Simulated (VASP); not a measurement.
# ZnO in VASP: single point with PBEsol

Aim: the single point of ZnO with PBEsol.

Program: VASP 6.6.1. These are calculated values, not measurements. Logs are shortened: lines on timing, memory, paths and dates and some standing lists are left out, and cuts for length are marked.

## Step 1: The cell of the first run

The cell holds a slab with vacuum, 20 atoms: a = 3.233 Å, b = 5.209 Å, c = 26.133 Å, α = 90.00°, β = 90.00°, γ = 90.00°.

## Step 2: Single point, PBEsol

File INCAR:

```
SYSTEM = ZnO
PREC     = Accurate       ! precision mode
ENCUT    = 520            ! plane-wave cutoff, eV
EDIFF    = 1E-6           ! SCF threshold, eV
ISMEAR   = 0              ! smearing method
SIGMA    = 0.03           ! smearing width, eV
LREAL    = .FALSE.        ! projectors in reciprocal space
LASPH    = .TRUE.         ! aspherical terms in the spheres
NELM     = 120            ! most SCF steps
ALGO     = Normal         ! electronic algorithm
ISIF     = 2              ! what is computed and relaxed
LWAVE    = .FALSE.        ! write WAVECAR
LCHARG   = .FALSE.        ! write CHGCAR
LDIPOL   = .TRUE.       
IDIPOL   = 3            
DIPOL    = 0.5 0.5 0.500
GGA      = PS             ! functional
NBANDS   = 106            ! bands
GGA_COMPAT= .FALSE.      
NELMDL   = -8
```

File KPOINTS:

```
regular mesh
0
G
  5 4 1
  0 0 0
```

File POSCAR:

```
ZnO
1.0
    3.2330209411      0.0000000000      0.0000000000
    0.0000000000      5.2087559607      0.0000000000
    0.0000000000      0.0000000000     26.1328091429
Zn O
10 10
Direct
    0.5000000000     -0.0348310667      0.2818092137
    1.0000000000      0.5034774937      0.2992193376
    1.0000000000      0.0027558242      0.3776286020
    0.5000000000      0.5095876512      0.4093244547
    0.5000000000      0.0069823042      0.4831664865
    1.0000000000      0.5069821193      0.5168343404
    1.0000000000      0.0095871709      0.5906764012
    0.5000000000      0.5027551374      0.6223721854
    0.5000000000      0.0034761234      0.7007815684
    0.0000000000      0.4651679097      0.7181914371
    0.5000000000      0.6183340531      0.2678856689
    1.0000000000      0.1259831070      0.3045264531
    1.0000000000      0.6261243675      0.3740836084
    0.5000000000      0.1286677621      0.4115339636
    0.5000000000      0.6279219551      0.4815461178
    1.0000000000      0.1279218693      0.5184546280
    1.0000000000      0.6286673625      0.5884667522
    0.5000000000      0.1261236262      0.6259171729
    0.5000000000      0.6259821294      0.6954741706
    0.0000000000      0.1183331004      0.7321150744
```

Potentials or basis: VASP PAW PBE potentials, release 64 (Zn, O).

The run is started by

```
cat potpaw_PBE.64/Zn/POTCAR potpaw_PBE.64/O/POTCAR > POTCAR
mpirun -np 1 vasp_std > vasp.out
```

OUTCAR:

```text
SYSTEM = ZnO
   PREC = Accurate
   ENCUT = 520
   EDIFF = 1E-6
   ISMEAR = 0
   LREAL = .FALSE.
   LASPH = .TRUE.
   NELM = 120
   ISIF = 2
   GGA = PS
   NELMDL = -8

 ion  position               nearest neighbor table
   1  0.500  0.965  0.282-  11 1.84  12 1.91  12 1.91   2 2.93   2 2.93   3 2.99   3 2.99
   2  0.000  0.503  0.299-  11 1.91  11 1.91  12 1.97  13 2.06   1 2.93   1 2.93
   3  0.000  0.003  0.378-  14 1.96  14 1.96  13 1.96  12 2.02   1 2.99   1 2.99
   4  0.500  0.510  0.409-  13 1.96  13 1.96  14 1.98  15 1.99
   5  0.500  0.007  0.483-  16 1.96  16 1.96  15 1.97  14 1.98
   6  0.000  0.507  0.517-  15 1.96  15 1.96  16 1.97  17 1.98
   7  0.000  0.010  0.591-  18 1.96  18 1.96  17 1.98  16 1.99
   8  0.500  0.503  0.622-  17 1.96  17 1.96  18 1.96  19 2.02  10 2.99  10 2.99
   9  0.500  0.003  0.701-  20 1.91  20 1.91  19 1.97  18 2.06  10 2.93  10 2.93
  10  0.000  0.465  0.718-  20 1.84  19 1.91  19 1.91   9 2.93   9 2.93   8 2.99   8 2.99
  11  0.500  0.618  0.268-   1 1.84   2 1.91   2 1.91
  12  0.000  0.126  0.305-   1 1.91   1 1.91   2 1.97   3 2.02
  13  0.000  0.626  0.374-   4 1.96   4 1.96   3 1.96   2 2.06
  14  0.500  0.129  0.412-   3 1.96   3 1.96   5 1.98   4 1.98
  15  0.500  0.628  0.482-   6 1.96   6 1.96   5 1.97   4 1.99
  16  0.000  0.128  0.518-   5 1.96   5 1.96   6 1.97   7 1.99
  17  0.000  0.629  0.588-   8 1.96   8 1.96   6 1.98   7 1.98
  18  0.500  0.126  0.626-   7 1.96   7 1.96   8 1.96   9 2.06
  19  0.500  0.626  0.695-  10 1.91  10 1.91   9 1.97   8 2.02
  20  0.000  0.118  0.732-  10 1.84   9 1.91   9 1.91

  LATTYP: Found a simple orthorhombic cell.
 ALAT       =     3.2330209411
 B/A-ratio  =     1.6111111111
 C/A-ratio  =     8.0830930634

  Lattice vectors:

 A1 = (   3.2330209411,   0.0000000000,   0.0000000000)
 A2 = (   0.0000000000,   5.2087559607,   0.0000000000)
 A3 = (   0.0000000000,   0.0000000000,  26.1328091429)

Analysis of symmetry for initial positions (statically):
=====================================================================
 Subroutine PRICEL returns:
 Original cell was already a primitive cell.

 Routine SETGRP: Setting up the symmetry group for a
 simple orthorhombic supercell.

 Subroutine GETGRP returns: Found  4 space group operations
 (whereof  2 operations were pure point group operations)
 out of a pool of  8 trial point group operations.

The static configuration has the point symmetry C_1h.
 The point group associated with its full space group is C_2v.

Analysis of symmetry for dynamics (positions and initial velocities):
=====================================================================
 Subroutine PRICEL returns:
 Original cell was already a primitive cell.

 Routine SETGRP: Setting up the symmetry group for a
 simple orthorhombic supercell.

 Subroutine GETGRP returns: Found  4 space group operations
 (whereof  2 operations were pure point group operations)
 out of a pool of  8 trial point group operations.

The dynamic configuration has the point symmetry C_1h.
 The point group associated with its full space group is C_2v.

 Subroutine INISYM returns: Found  4 space group operations
 (whereof  2 operations are pure point group operations),
 and found     1 'primitive' translations

----------------------------------------------------------------------------------------

                                     Primitive cell

  volume of cell :     440.0770

  direct lattice vectors                    reciprocal lattice vectors
     3.233020941  0.000000000  0.000000000     0.309308235  0.000000000  0.000000000
     0.000000000  5.208755961  0.000000000     0.000000000  0.191984422  0.000000000
     0.000000000  0.000000000 26.132809143     0.000000000  0.000000000  0.038266074

  length of vectors
     3.233020941  5.208755961 26.132809143     0.309308235  0.191984422  0.038266074

  position of ions in fractional coordinates (direct lattice)
     0.500000000  0.965168933  0.281809214
     0.000000000  0.503477494  0.299219338
     0.000000000  0.002755824  0.377628602
     0.500000000  0.509587651  0.409324455
     0.500000000  0.006982304  0.483166486
     0.000000000  0.506982119  0.516834340
[... 12 lines left out ...]
     0.500000000  0.625982129  0.695474171
     0.000000000  0.118333100  0.732115074

  ion indices of the primitive-cell ions
   primitive index   ion index
                 1           1
                 2           2
                 3           3
                 4           4
                 5           5
                 6           6
[... 12 lines left out ...]
                19          19
                20          20

----------------------------------------------------------------------------------------

 KPOINTS: regular mesh

Automatic generation of k-mesh.
 Grid dimensions read from file:
 generate k-points for:    5    4    1

 Generating k-lattice:

  Cartesian coordinates                     Fractional coordinates (reciprocal lattice)
     0.061861647  0.000000000  0.000000000     0.200000000  0.000000000  0.000000000
     0.000000000  0.047996105  0.000000000     0.000000000  0.250000000  0.000000000
     0.000000000  0.000000000  0.038266074     0.000000000  0.000000000  1.000000000

  Length of vectors
     0.061861647  0.047996105  0.038266074

  Shift w.r.t. Gamma in fractional coordinates (k-lattice)
     0.000000000  0.000000000  0.000000000

 Subroutine IBZKPT returns following result:
 ===========================================

 Found      9 irreducible k-points:

 Following reciprocal coordinates:
            Coordinates               Weight
  0.000000  0.000000  0.000000      1.000000
  0.200000  0.000000  0.000000      2.000000
  0.400000  0.000000  0.000000      2.000000
  0.000000  0.250000  0.000000      2.000000
  0.200000  0.250000  0.000000      4.000000
  0.400000  0.250000  0.000000      4.000000
  0.000000  0.500000  0.000000      1.000000
  0.200000  0.500000  0.000000      2.000000
  0.400000  0.500000  0.000000      2.000000
   k-points           NKPTS =      9   k-points in BZ     NKDIM =      9   number of bands    NBANDS=    106
   number of dos      NEDOS =    301   number of ions     NIONS =     20
   total plane-waves  NPLWV = 188160
   dimension x,y,z NGX =    24 NGY =   40 NGZ =  196
   dimension x,y,z NGXF=    48 NGYF=   80 NGZF=  392
   ions per type =              10  10
   NGX,Y,Z   is equivalent  to a cutoff of  12.34, 12.77, 12.47 a.u.
   NGXF,Y,Z  is equivalent  to a cutoff of  24.68, 25.53, 24.94 a.u.
 SYSTEM =  ZnO
   PREC   = accura    normal or accurate (medium, high low for compatibility)
   ISTART =      0    job   : 0-new  1-cont  2-samecut
   ICHARG =      2    charge: 1-file 2-atom 10-const
   ISPIN  =      1    spin polarized calculation?
   LNONCOLLINEAR =      F non collinear calculations
   LSORBIT =      F    spin-orbit coupling
   LASPH  =      T    aspherical Exc in radial PAW
   ENCUT  =  520.0 eV  38.22 Ry    6.18 a.u.   6.01  9.68 48.59*2*pi/ulx,y,z
   NELM   =    120;   NELMIN=  2; NELMDL= -8     # of ELM steps
   EDIFF  = 0.1E-05   stopping-criterion for ELM
   LREAL  =      F    real-space projection
   EDIFFG = 0.1E-04   stopping-criterion for IOM
   NSW    =      0    number of steps for IOM
   IBRION =     -1    ionic relax: 0-MD 1-quasi-New 2-CG
   NFREE  =      0    steps in history (QN), initial steepest desc. (CG)
   ISIF   =      2    stress and relaxation
   ISYM   =      2    0-nonsym 1-usesym 2-fastsym
   POTIM  = 0.5000    time-step for ionic-motion
   TEBEG  =    0.0;   TEEND  =   0.0 temperature during run
   PSTRESS=    0.0 pullay stress
   NELECT =     180.0000    total number of electrons
   NUPDOWN=      -1.0000    fix difference up-down
   EMIN   =  10.00;   EMAX   =-10.00  energy-range for DOS
   EFERMI =   0.00;   METHOD = LEGACY
   ISMEAR =     0;   SIGMA  =   0.03  broadening in eV -4-tet -1-fermi 0-gaus
   EFERMI_NEDOS =   21; number of points for ismear=-14 and -15
   IALGO  =     38    algorithm
   IMIX   =      4    mixing-type and parameters
     AMIX     =   0.40;   BMIX     =  1.00
     AMIX_MAG =   1.60;   BMIX_MAG =  1.00
  volume/ion in A,a.u.               =      22.00       148.49
  Fermi-wavevector in a.u.,A,eV,Ry     =   1.215223  2.296439 20.092647  1.476768
  Thomas-Fermi vector in A             =   2.350617
   LORBIT       =      0    0 simple, 1 ext, 2 COOP (PROOUT), +10 PAW based schemes
   GGA     = PS    functional components
   LHFCALC =     F    Hartree Fock is set to
   AEXX    =    0.0000 exact exchange contribution
   IVDW    =     0    specifies the selected vdW correction
   LEPSILON=     F    determine dielectric tensor
   LRPA    =     F    only Hartree local field effects (RPA)
 non-spin polarized calculation
 Gauss-broadening in eV      SIGMA  =   0.03
  energy-cutoff  :      520.00
  volume of cell :      440.08
 maximum number of plane-waves:     11890
   NGX = 13   NGY = 19   NGZ = 97

 dipolmoment           0.000000      0.000000     -0.000000 electrons x Angstroem

 number of electron     180.0000016 magnetization

 dipolmoment           0.000000      0.000000      0.000037 electrons x Angstroem

 Free energy of the ion-electron system (eV)
  ---------------------------------------------------
  ext. energy  EPLUGINS =         0.00000000
  ---------------------------------------------------
  free energy    TOTEN  =       -94.91128320 eV

  energy without entropy =      -94.91128320  energy(sigma->0) =      -94.91128320

 E-fermi :  -1.8335     XC(G=0):  -6.4280

 val. band max:       -1.9754803375   @ k =   0.0000   0.0000   0.0000
 cond. band min:      -1.1739577757   @ k =   0.0000   0.0000   0.0000
 fundamental gap:      0.8015225618
 Fermi energy:        -1.8335123487

 k-point     1 :       0.0000    0.0000    0.0000
  band No.  band energies     occupation
      1     -20.3777      2.00000
      2     -20.3344      2.00000
      3     -20.1351      2.00000
      4     -19.9007      2.00000
      5     -19.6653      2.00000
      6     -19.5270      2.00000
[... 94 lines left out ...]
    101       4.3797      0.00000
    102       4.7615      0.00000

 k-point     2 :       0.2000    0.0000    0.0000
  band No.  band energies     occupation
      1     -20.2365      2.00000
      2     -20.2087      2.00000
      3     -20.0161      2.00000
      4     -19.8074      2.00000
      5     -19.5822      2.00000
      6     -19.4641      2.00000
[... 724 lines left out ...]
    101       4.5711      0.00000
    102       4.5712      0.00000

 k-point     9 :       0.4000    0.5000    0.0000
  band No.  band energies     occupation
      1     -19.9455      2.00000
      2     -19.9453      2.00000
      3     -19.6167      2.00000
      4     -19.6166      2.00000
      5     -19.4912      2.00000
      6     -19.4912      2.00000
[... 94 lines left out ...]
    101       5.1365      0.00000
    102       5.1366      0.00000
 [bands above 102 left out]

------------------------ aborting loop because EDIFF is reached ----------------------------------------

 vacuum level on the upper side and lower side of the slab       (xc-potential included)        -0.124        -0.124

  FORCE on cell =-STRESS in cart. coord.  units (eV):
  Direction    XX          YY          ZZ          XY          YZ          ZX
  --------------------------------------------------------------------------------------
  -------------------------------------------------------------------------------------
  Total        4.6369331      4.2244506      0.9737875      0.0000000      0.0000000      0.0000000
  in kB       16.8815683     15.3798532      3.5452441      0.0000000      0.0000000      0.0000000
  external PRESSURE =      11.9355552 kB  Pullay stress =       0.0000000 kB

 VOLUME and BASIS-vectors are now :
 -----------------------------------------------------------------------------
  energy-cutoff  :      520.00
  volume of cell :      440.08
      direct lattice vectors                 reciprocal lattice vectors
     3.233020941  0.000000000  0.000000000     0.309308235  0.000000000  0.000000000
     0.000000000  5.208755961  0.000000000     0.000000000  0.191984422  0.000000000
     0.000000000  0.000000000 26.132809143     0.000000000  0.000000000  0.038266074

 POSITION                                       TOTAL-FORCE (eV/Angst)
 -----------------------------------------------------------------------------------
      1.61651      5.02733      7.36447         0.000000      0.029479     -0.023384
      0.00000      2.62249      7.81944         0.000000     -0.001558      0.036317
      0.00000      0.01435      9.86850         0.000000      0.006287      0.066579
      1.61651      2.65432     10.69680         0.000000     -0.024462      0.043167
      1.61651      0.03637     12.62650         0.000000     -0.005352      0.017698
      0.00000      2.64075     13.50633         0.000000     -0.005352     -0.017698
[... 12 lines left out ...]
      1.61651      3.26059     18.17469         0.000000      0.030941      0.045202
      0.00000      0.61637     19.13222         0.000000     -0.034683      0.083181
 -----------------------------------------------------------------------------------
    total drift:                                0.000000     -0.011314      0.015280

  FREE ENERGIE OF THE ION-ELECTRON SYSTEM (eV)
  ---------------------------------------------------
  free  energy   TOTEN  =       -94.9112832013 eV

  energy  without entropy=      -94.9112832013  energy(sigma->0) =      -94.91128320

 vacuum level on the upper side and lower side of the slab         3.722         3.722
```

Run time: 11 min. Hardware: 1 thread of Intel Xeon 6975P-C (Granite Rapids), shared host; peak memory 0.6 GiB.

What came out:

```yaml
Free_energy: -94.9113 eV
Largest_force: 0.090 eV/Å
Band_gap_on_the_k_mesh: 0.80 eV
```

Forces on the atoms (eV/Å):
```
Zn   0.000  0.029 -0.023
Zn   0.000 -0.002  0.036
Zn   0.000  0.006  0.067
Zn   0.000 -0.024  0.043
Zn   0.000 -0.005  0.018
Zn   0.000 -0.005 -0.018
Zn   0.000 -0.024 -0.043
Zn   0.000  0.006 -0.067
Zn   0.000 -0.002 -0.036
Zn   0.000  0.029  0.023
O    0.000 -0.035 -0.083
O    0.000  0.031 -0.045
O    0.000 -0.008 -0.053
O    0.000  0.014 -0.032
O    0.000 -0.007 -0.032
O    0.000 -0.007  0.032
O    0.000  0.014  0.032
O    0.000 -0.008  0.053
O    0.000  0.031  0.045
O    0.000 -0.035  0.083
```

Levels at points of the mesh, in eV from the valence-band top:
| k point | band 87 | band 88 | band 89 | band 90 | band 91 | band 92 | band 93 | band 94 |
| --- | --- | --- | --- | --- | --- | --- | --- | --- |
| (0.00, 0.00, 0.00) | -0.34 | -0.31 | -0.02 | 0.00 | 0.80 | 1.52 | 2.46 | 3.46 |
| (0.00, 0.50, 0.00) | -0.37 | -0.37 | -0.37 | -0.37 | 3.13 | 3.13 | 3.65 | 3.65 |

Caveat: the PAW data sets were made with another functional, which shifts forces and pressure a little.
